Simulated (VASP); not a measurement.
Here is a VASP 6.6.1 calculation.

The input INCAR:

```
SYSTEM = Al64O
PREC = Accurate
ENCUT = 520
EDIFF = 1E-7
ISMEAR = 1
SIGMA = 0.1
LREAL = Auto
LASPH = .TRUE.
NELM = 100
ALGO = Normal
ISIF = 2
LWAVE = .FALSE.
LCHARG = .FALSE.
GGA = PE
NBANDS = 137
LUSENCCL = .FALSE.
```

File KPOINTS:

```
regular mesh
0
G
  4 4 4
  0 0 0
```

The input POSCAR:

```
Al64O
1.0
    0.0000000000      8.0778592000      8.0778592000
    8.0778592000      0.0000000000      8.0778592000
    8.0778592000      8.0778592000      0.0000000000
Al O
64 1
Direct
    0.0014359600      0.0023149200     -0.0022281500
   -0.0007802900      0.0045783700      0.2453762800
    0.0009492800     -0.0005792000      0.4994613900
   -0.0007803100      0.0045743100      0.7501174700
    0.0026272300      0.2537377300     -0.0040308900
    0.0006163800      0.2512303600      0.2493661800
    0.0006160600      0.2512273700      0.4980834200
    0.0026258200      0.2537384500      0.7469626800
    0.0013897900      0.5036536000     -0.0036388200
   -0.0012514600      0.5001893900      0.2501763300
    0.0013818300      0.5036544400      0.4978932200
    0.0073766100      0.5109676900      0.7404773300
   -0.0018148100      0.7524152000      0.0025611200
   -0.0018152000      0.7524155800      0.2461286300
   -0.0115644800      0.7621648200      0.4904691400
   -0.0115548200      0.7621551600      0.7582163400
    0.2506036300     -0.0045907900      0.0036475000
    0.2494197400     -0.0022113600      0.2518277900
    0.2494185200     -0.0022064800      0.5002570900
    0.2506040700     -0.0045933600      0.7496353200
    0.2511062800      0.2426445100      0.0047017000
    0.2505242300      0.2469459800      0.2509131300
    0.2511057300      0.2426550500      0.5008425300
    0.2569503500      0.2303805700      0.7559868100
    0.2498400800      0.5007603500      0.0060522700
    0.2498450700      0.5007553500      0.2426501600
    0.2667876100      0.4838127000      0.4757815800
    0.2668117200      0.4837886100      0.7729254000
    0.2504110200      0.7518518600     -0.0014861400
    0.2469459500      0.7492186300      0.2523289700
    0.2396329200      0.7432230700      0.5082214900
    0.2469468000      0.7492106800      0.7508042400
    0.5008308300     -0.0018249600      0.0010911200
    0.4973371300     -0.0004686100      0.2512106900
    0.5008333600     -0.0018267700      0.4991966000
    0.5042958800     -0.0065864700      0.7507932200
    0.5003672100      0.2502331500      0.0005903800
    0.5003687600      0.2502316000      0.2480985800
    0.5046225700      0.2459779100      0.4997728900
    0.5046239900      0.2459764800      0.7489206800
    0.5036543100      0.5000762300     -0.0022170400
    0.5079452200      0.4994947300      0.2440030600
    0.5202204100      0.4936498800      0.4927171300
    0.5079557800      0.4994941800      0.7478520300
    0.4993729300      0.7499843900     -0.0006735200
    0.4968618300      0.7479744800      0.2527267100
    0.4968625700      0.7479730700      0.5017337200
    0.4993699400      0.7499840700      0.7506125400
    0.7491117500      0.0014886100     -0.0010466200
    0.7491135200      0.0014868400      0.2497366100
    0.7487874400      0.0018129100      0.4988975900
    0.7487922300      0.0018081200      0.7497951800
    0.7510689600      0.2532632800     -0.0025211800
    0.7524271300      0.2497670100      0.2476028000
    0.7571870900      0.2463042900      0.4979022400
    0.7524253100      0.2497695300      0.7494966600
    0.7528067000      0.5011819200     -0.0031311800
    0.7551939200      0.4999963000      0.2450454900
    0.7551913600      0.4999967300      0.4990599700
    0.7528115800      0.5011807000      0.7484358200
    0.7460260500      0.7513806600      0.0033110900
    0.7482854100      0.7491644400      0.2509223600
    0.7460220000      0.7513806300      0.4985740200
    0.7511793000      0.7496512700      0.7492311500
    0.2078047300      0.5427954400      0.6243498600
```

Potentials or basis: VASP PAW PBE potentials, release 64 (Al, O).

Launch:

```console
$ cat potpaw_PBE.64/Al/POTCAR potpaw_PBE.64/O/POTCAR > POTCAR
$ mpirun -np 1 vasp_std > vasp.out
```

**Question.** Estimate the largest force.

**Answer.** 0.117 eV/Å.

**Question.** Predict the pressure.

**Answer.** 0.9 GPa.

**Question.** Predict the band gap on the k mesh.

**Answer.** Zero (bands 99 and 100 overlap by 0.99 eV).

Stress tensor (GPa, compression positive):
```
 1.15 -0.11  0.00
-0.11  1.15  0.00
 0.00  0.00  0.52
```

The PBE single point behind this (65 atoms in its input) took 18 min on one NVIDIA H100 GPU, with one MPI rank of AMD EPYC 7R13 (Zen 3). The host and GPU were shared with other jobs, which can slow a run.
